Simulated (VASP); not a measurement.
# OsPd2 (Fd-3m) in VASP: single point with PBE

Aim: the single point of OsPd2 with PBE.

Everything below comes from runs of VASP 6.6.1. Logs are shortened: lines on timing, memory, paths and dates and some standing lists are left out, and cuts for length are marked.

### 1 The cell of the first run

Symmetry: Fd-3m, No. 227, cubic system. Conventional cell: a = 6.954 Å, b = 6.954 Å, c = 6.954 Å, α = 90.00°, β = 90.00°, γ = 90.00°. Pd (site symmetry -3m) has 6 Pd at 2.46 Å and 6 Os at 2.88 Å within 3.2 Å. Os (site symmetry -43m) has 12 Pd at 2.88 Å and 4 Os at 3.01 Å within 3.8 Å.

### 2 Single point, PBE

File POSCAR:

```
OsPd2
1.0
    0.0000000000      3.4770870000      3.4770870000
    3.4770870000      0.0000000000      3.4770870000
    3.4770870000      3.4770870000      0.0000000000
Pd Os
4 2
Direct
    0.5000000000      0.5000000000      0.5000000000
    0.0000000000      0.5000000000      0.5000000000
    0.5000000000      0.5000000000      0.0000000000
    0.5000000000      0.0000000000      0.5000000000
    0.1250000000      0.1250000000      0.1250000000
    0.8750000000      0.8750000000      0.8750000000
```

File INCAR.step1:

```
PREC = Accurate
ENCUT = 520
EDIFF = 1E-6
ISMEAR = 1
SIGMA = 0.0753
LREAL = False
LASPH = True
NELM = 120
ALGO = Normal
ISIF = 2
LWAVE = False
LCHARG = True
LMAXMIX = 4
GGA = PE
NBANDS = 37
GGA_COMPAT = False
NEDOS = 2001
LORBIT = 11
```

File KPOINTS.step1:

```
regular mesh
0
Gamma
  6 6 6
```

File INCAR.step2:

```
PREC = Accurate
ENCUT = 520
EDIFF = 1E-6
ISMEAR = -5
SIGMA = 0.0753
LREAL = False
LASPH = True
NELM = 120
ALGO = Normal
ISIF = 2
LWAVE = False
LCHARG = False
LMAXMIX = 4
GGA = PE
LORBIT = 11
NEDOS = 1001
ICHARG = 11
GGA_COMPAT = False
```

File KPOINTS.step2:

```
regular mesh
0
Gamma
  9 9 9
```

Potentials or basis: VASP PAW PBE potentials, release 64 (Pd, Os).

On the command line:

```sh
$ cat potpaw_PBE.64/Pd/POTCAR potpaw_PBE.64/Os/POTCAR > POTCAR
$ cp INCAR.step1 INCAR
$ cp KPOINTS.step1 KPOINTS
$ mpirun -np 1 vasp_std > vasp.out
$ cp INCAR.step2 INCAR
$ cp KPOINTS.step2 KPOINTS
$ mpirun -np 1 vasp_std > vasp.out
```

OUTCAR:

```text
PREC = Accurate
   ENCUT = 520
   EDIFF = 1E-6
   ISMEAR = -5
   LREAL = False
   LASPH = True
   NELM = 120
   ISIF = 2
   GGA = PE
   LORBIT = 11
   ICHARG = 11

 ion  position               nearest neighbor table
   1  0.500  0.500  0.500-   2 2.46   3 2.46   4 2.46   3 2.46   4 2.46   2 2.46   5 2.88   6 2.88
                             5 2.88   6 2.88   5 2.88   6 2.88
   2  0.000  0.500  0.500-   1 2.46   3 2.46   4 2.46   1 2.46   3 2.46   4 2.46   6 2.88   5 2.88
                             6 2.88   5 2.88   6 2.88   5 2.88
   3  0.500  0.500  0.000-   1 2.46   1 2.46   2 2.46   4 2.46   4 2.46   2 2.46   6 2.88   5 2.88
                             5 2.88   6 2.88   5 2.88   6 2.88
   4  0.500  0.000  0.500-   1 2.46   3 2.46   1 2.46   2 2.46   3 2.46   2 2.46   6 2.88   5 2.88
                             5 2.88   6 2.88   5 2.88   6 2.88
   5  0.125  0.125  0.125-   2 2.88   3 2.88   4 2.88   1 2.88   2 2.88   4 2.88   1 2.88   2 2.88
                             3 2.88   1 2.88   3 2.88   4 2.88   6 3.01   6 3.01   6 3.01   6 3.01
   6  0.875  0.875  0.875-   2 2.88   3 2.88   4 2.88   1 2.88   2 2.88   3 2.88   1 2.88   2 2.88
                             4 2.88   1 2.88   3 2.88   4 2.88   5 3.01   5 3.01   5 3.01   5 3.01

  LATTYP: Found a face centered cubic cell.
 ALAT       =     6.9541740000

  Lattice vectors:

 A1 = (   0.0000000000,   3.4770870000,   3.4770870000)
 A2 = (   3.4770870000,   0.0000000000,   3.4770870000)
 A3 = (   3.4770870000,   3.4770870000,   0.0000000000)

Analysis of symmetry for initial positions (statically):
=====================================================================
 Subroutine PRICEL returns:
 Original cell was already a primitive cell.

 Routine SETGRP: Setting up the symmetry group for a
 face centered cubic supercell.

 Subroutine GETGRP returns: Found 48 space group operations
 (whereof 12 operations were pure point group operations)
 out of a pool of 48 trial point group operations.

The static configuration has the point symmetry D_3d.
 The point group associated with its full space group is O_h .

Analysis of symmetry for dynamics (positions and initial velocities):
=====================================================================
 Subroutine PRICEL returns:
 Original cell was already a primitive cell.

 Routine SETGRP: Setting up the symmetry group for a
 face centered cubic supercell.

 Subroutine GETGRP returns: Found 48 space group operations
 (whereof 12 operations were pure point group operations)
 out of a pool of 48 trial point group operations.

The dynamic configuration has the point symmetry D_3d.
 The point group associated with its full space group is O_h .

 Subroutine INISYM returns: Found 48 space group operations
 (whereof 12 operations are pure point group operations),
 and found     1 'primitive' translations

----------------------------------------------------------------------------------------

                                     Primitive cell

  volume of cell :      84.0769

  direct lattice vectors                    reciprocal lattice vectors
     0.000000000  3.477087000  3.477087000    -0.143798530  0.143798530  0.143798530
     3.477087000  0.000000000  3.477087000     0.143798530 -0.143798530  0.143798530
     3.477087000  3.477087000  0.000000000     0.143798530  0.143798530 -0.143798530

  length of vectors
     4.917343593  4.917343593  4.917343593     0.249066360  0.249066360  0.249066360

  position of ions in fractional coordinates (direct lattice)
     0.500000000  0.500000000  0.500000000
     0.000000000  0.500000000  0.500000000
     0.500000000  0.500000000  0.000000000
     0.500000000  0.000000000  0.500000000
     0.125000000  0.125000000  0.125000000
     0.875000000  0.875000000  0.875000000

  ion indices of the primitive-cell ions
   primitive index   ion index
                 1           1
                 2           2
                 3           3
                 4           4
                 5           5
                 6           6

----------------------------------------------------------------------------------------

 KPOINTS: regular mesh

Automatic generation of k-mesh.
 Grid dimensions read from file:
 generate k-points for:    9    9    9

 Generating k-lattice:

  Cartesian coordinates                     Fractional coordinates (reciprocal lattice)
    -0.015977614  0.015977614  0.015977614     0.111111111  0.000000000  0.000000000
     0.015977614 -0.015977614  0.015977614     0.000000000  0.111111111  0.000000000
     0.015977614  0.015977614 -0.015977614     0.000000000  0.000000000  0.111111111

  Length of vectors
     0.027674040  0.027674040  0.027674040

  Shift w.r.t. Gamma in fractional coordinates (k-lattice)
     0.000000000  0.000000000  0.000000000

 TETIRR: Found    115 inequivalent tetrahedra from     4374

 Subroutine IBZKPT returns following result:
 ===========================================

 Found     35 irreducible k-points:

 Following reciprocal coordinates:
            Coordinates               Weight
  0.000000  0.000000  0.000000      1.000000
  0.111111  0.000000  0.000000      8.000000
  0.222222  0.000000  0.000000      8.000000
  0.333333  0.000000  0.000000      8.000000
  0.444444  0.000000  0.000000      8.000000
  0.111111  0.111111  0.000000      6.000000
[... 16 lines left out ...]
 -0.333333  0.333333  0.000000     12.000000
  0.444444  0.444444  0.000000      6.000000
 [... further k-points ...]
   k-points           NKPTS =     35   k-points in BZ     NKDIM =     35   number of bands    NBANDS=     33
   number of dos      NEDOS =   1001   number of ions     NIONS =      6
   total plane-waves  NPLWV =  64000
   dimension x,y,z NGX =    40 NGY =   40 NGZ =   40
   dimension x,y,z NGXF=    80 NGYF=   80 NGZF=   80
   ions per type =               4   2
   NGX,Y,Z   is equivalent  to a cutoff of  13.52, 13.52, 13.52 a.u.
   NGXF,Y,Z  is equivalent  to a cutoff of  27.05, 27.05, 27.05 a.u.
 SYSTEM =  unknown system
   PREC   = accura    normal or accurate (medium, high low for compatibility)
   ISTART =      0    job   : 0-new  1-cont  2-samecut
   ICHARG =     11    charge: 1-file 2-atom 10-const
   ISPIN  =      1    spin polarized calculation?
   LNONCOLLINEAR =      F non collinear calculations
   LSORBIT =      F    spin-orbit coupling
   LASPH  =      T    aspherical Exc in radial PAW
   ENCUT  =  520.0 eV  38.22 Ry    6.18 a.u.   9.14  9.14  9.14*2*pi/ulx,y,z
   NELM   =    120;   NELMIN=  2; NELMDL=  0     # of ELM steps
   EDIFF  = 0.1E-05   stopping-criterion for ELM
   LREAL  =      F    real-space projection
   EDIFFG = 0.1E-04   stopping-criterion for IOM
   NSW    =      0    number of steps for IOM
   IBRION =     -1    ionic relax: 0-MD 1-quasi-New 2-CG
   NFREE  =      0    steps in history (QN), initial steepest desc. (CG)
   ISIF   =      2    stress and relaxation
   ISYM   =      2    0-nonsym 1-usesym 2-fastsym
   POTIM  = 0.5000    time-step for ionic-motion
   TEBEG  =    0.0;   TEEND  =   0.0 temperature during run
   PSTRESS=    0.0 pullay stress
   NELECT =      56.0000    total number of electrons
   NUPDOWN=      -1.0000    fix difference up-down
   EMIN   =  10.00;   EMAX   =-10.00  energy-range for DOS
   EFERMI =   0.00;   METHOD = LEGACY
   ISMEAR =    -5;   SIGMA  =   0.08  broadening in eV -4-tet -1-fermi 0-gaus
   EFERMI_NEDOS =   21; number of points for ismear=-14 and -15
   IALGO  =     38    algorithm
   IMIX   =      4    mixing-type and parameters
     AMIX     =   0.40;   BMIX     =  1.00
     AMIX_MAG =   1.60;   BMIX_MAG =  1.00
  volume/ion in A,a.u.               =      14.01        94.56
  Fermi-wavevector in a.u.,A,eV,Ry     =   1.429701  2.701744 27.810928  2.044046
  Thomas-Fermi vector in A             =   2.549626
   LORBIT       =     11    0 simple, 1 ext, 2 COOP (PROOUT), +10 PAW based schemes
   GGA     = PE    functional components
   LHFCALC =     F    Hartree Fock is set to
   AEXX    =    0.0000 exact exchange contribution
   IVDW    =     0    specifies the selected vdW correction
   LEPSILON=     F    determine dielectric tensor
   LRPA    =     F    only Hartree local field effects (RPA)
 non-spin polarized calculation
 Fermi weights with tetrahedron method with Bloechl corrections
  energy-cutoff  :      520.00
  volume of cell :       84.08
 maximum number of plane-waves:      2285
 NGX is ok and might be reduce to    40

 number of electron      56.0000005 magnetization

 Free energy of the ion-electron system (eV)
  ---------------------------------------------------
  ext. energy  EPLUGINS =         0.00000000
  ---------------------------------------------------
  free energy    TOTEN  =       -37.91015976 eV

  energy without entropy =      -37.91015976  energy(sigma->0) =      -37.91015976

 E-fermi :  10.7109     XC(G=0): -13.7118

 val. band max:       10.7295612000   @ k =   0.3333   0.0000   0.0000
 cond. band min:      10.7228028719   @ k =   0.4444   0.4444   0.0000
 fundamental gap:     -0.0067583281
 Fermi energy:        10.7108752963

 k-point     1 :       0.0000    0.0000    0.0000
  band No.  band energies     occupation
      1       1.5441      2.00000
      2       2.4754      2.00000
      3       3.9379      2.00000
      4       3.9379      2.00000
      5       3.9379      2.00000
      6       5.0836      2.00000
[... 25 lines left out ...]
     32      12.1847      0.00000
     33      15.8668      0.00000
[... 797 lines left out ...]
      3       4.3920      2.00000
      4       4.5949      2.00000
      5       4.9621      2.00000
      6       5.1245      2.00000
[... 25 lines left out ...]
     32      11.4141      0.00000
     33      13.0492      0.00000

 [... further k-points ...]

------------------------ aborting loop because EDIFF is reached ----------------------------------------

  FORCE on cell =-STRESS in cart. coord.  units (eV):
  Direction    XX          YY          ZZ          XY          YZ          ZX
  --------------------------------------------------------------------------------------
  -------------------------------------------------------------------------------------
  Total       10.9850060     10.9850060     10.9850060     -0.0000000     -0.0000000      0.0000000
  in kB      209.3313208    209.3313208    209.3313208     -0.0000000     -0.0000000      0.0000000
  external PRESSURE =     209.3313208 kB  Pullay stress =       0.0000000 kB

 VOLUME and BASIS-vectors are now :
 -----------------------------------------------------------------------------
  energy-cutoff  :      520.00
  volume of cell :       84.08
      direct lattice vectors                 reciprocal lattice vectors
     0.000000000  3.477087000  3.477087000    -0.143798530  0.143798530  0.143798530
     3.477087000  0.000000000  3.477087000     0.143798530 -0.143798530  0.143798530
     3.477087000  3.477087000  0.000000000     0.143798530  0.143798530 -0.143798530

 POSITION                                       TOTAL-FORCE (eV/Angst)
 -----------------------------------------------------------------------------------
      3.47709      3.47709      3.47709         0.000000      0.000000     -0.000000
      3.47709      1.73854      1.73854         0.000000      0.000000     -0.000000
      1.73854      1.73854      3.47709         0.000000      0.000000     -0.000000
      1.73854      3.47709      1.73854         0.000000      0.000000     -0.000000
      0.86927      0.86927      0.86927        -0.000000      0.000000      0.000000
      6.08490      6.08490      6.08490         0.000000     -0.000000     -0.000000
 -----------------------------------------------------------------------------------
    total drift:                               -0.000000     -0.000000      0.000000

  FREE ENERGIE OF THE ION-ELECTRON SYSTEM (eV)
  ---------------------------------------------------
  free  energy   TOTEN  =       -37.9101597597 eV

  energy  without entropy=      -37.9101597597  energy(sigma->0) =      -37.91015976

 total charge

# of ion       s       p       d       tot
------------------------------------------
    1        0.606   0.751   8.564   9.921
    2        0.606   0.751   8.564   9.921
    3        0.606   0.751   8.564   9.921
    4        0.606   0.751   8.564   9.921
    5        0.532   0.465   5.864   6.861
    6        0.532   0.465   5.864   6.861
--------------------------------------------------
tot          3.490   3.932  45.984  53.406
```

Run time: 3.5 min. Hardware: 1 thread of Intel Xeon 8481C, shared host; peak memory 0.27 GiB.

Results:

```
Valence electrons inside the program's atomic spheres : Pd 9.92; Os 6.86
```

Caveat: spin-orbit coupling is left out, which moves the levels of the heavy elements.
